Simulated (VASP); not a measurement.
Here is a VASP 6.6.1 calculation.

POSCAR

```
AlNi3
1.0
    0.0000000000      2.7151762055      2.7151762055
    2.7151762055      0.0000000000      2.7151762055
    2.7151762055      2.7151762055      0.0000000000
Al Ni
1 3
Direct
    0.5000000000      0.5000000000      0.5000000000
    0.2500000000      0.2500000000      0.2500000000
    0.0000000000      0.0000000000      0.0000000000
    0.7500000000      0.7500000000      0.7500000000
```

The input INCAR.step1:

```
SYSTEM = AlNi3
ALGO = Normal ; EDIFF = 1E-4
ENCUT = 520 ; GGA = PE
ISMEAR = 0 ; LASPH = .True.
LCHARG = .False. ; LREAL = .False.
LWAVE = .True. ; NBANDS = 24
NELM = 100 ; PREC = Accurate
SIGMA = 0.1
```

File INCAR.step2:

```
SYSTEM = AlNi3
ALGO = Normal ; EDIFF = 1E-6
ENCUT = 520 ; ISIF = 2
ISMEAR = 0 ; ISTART = 1
LASPH = .True. ; LCHARG = .False.
LMIXTAU = .True. ; LREAL = .False.
LWAVE = .False. ; METAGGA = R2SCAN
NBANDS = 24 ; NELM = 100
PREC = Accurate ; SIGMA = 0.1
```

KPOINTS

```
k-points
0
Gamma
  14 14 14
  0 0 0
```

Potentials or basis: VASP PAW PBE potentials, release 64 (Al, Ni).

Run with:

```sh
$ cat potpaw_PBE.64/Al/POTCAR potpaw_PBE.64/Ni/POTCAR > POTCAR
$ cp INCAR.step1 INCAR
$ mpirun -np 1 vasp_std > vasp.out
$ cp INCAR.step2 INCAR
$ mpirun -np 1 vasp_std > vasp.out
```

Task: Predict the band gap on the k mesh.

Result: Zero (an odd number of electrons rules out a gap without spin polarisation).

Task: Estimate the pressure.

Result: 23.5 GPa.

Caveat: the cell stands under pressure; the PAW data sets were made with another functional, which shifts forces and pressure a little. Spin polarisation is off, so any magnetic state and its effect on volume and gap are missing.

The r2SCAN single point behind this (4 atoms in its input) took 5.2 min of wall time on one MPI rank of Intel Xeon Platinum 8488C (Sapphire Rapids). The host was shared, so the time is rough.
